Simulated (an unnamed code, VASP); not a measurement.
One calculation of PdSeO, two programs

```
Pd O Se
1.0
     3.37910    0.00000    0.00000
    -1.68955    2.92639    0.00000
     0.00000    0.00000   29.35268
Pd O Se
1 1 1
Direct
  0.00000 0.00000 0.31164
  0.33333 0.66667 0.34342
  0.66667 0.33333 0.26478
```

Alike in both runs: task single point; functional r2SCAN; k mesh 12 × 12 × 1; no spin polarisation.

|  | VASP | unnamed code |
| --- | --- | --- |
| version | VASP 6.6.1 | unnamed code |
| potentials or method | VASP PAW PBE potentials, release 64 (Pd, O, Se) | plane waves, PAW |
| plane-wave cutoff (eV) | 520 | 500 |
| occupations | gaussian, width 0.01 eV | fixed |
| valence electrons in the cell | 22 | 40 |

VASP gave:

| Item | Value |
| --- | --- |
| gap on the k mesh at the Fermi level (eV) | 0.52 |
| rms of the force components (eV/Å) | 0.014 |

Q: What did the unnamed code give for the same quantities?

A: gap on the k mesh at the Fermi level (eV): 0.53; rms of the force components (eV/Å): 0.001.

VASP's potentials were made for PBE, not for r2SCAN. Atom by atom the forces differ by 0.014 eV/Å (rms over components). VASP's potentials hold 22 valence electrons a cell and the unnamed code's 40, so a difference there can come from the potentials and not from the codes.

Run times:

- unnamed code: 22 s of wall time on 4 threads of an Arm Neoverse N1, started by `dft run input.yaml --threads 4 --pin off --max-ram 5529MiB --backend cpu --events-out ev --progress --plain --runs-dir out`.

Each time is that of a single run on a shared host, so it is rough. A time includes anything else that the run computed. The unnamed code was a development build. These times show the scale of the cost.
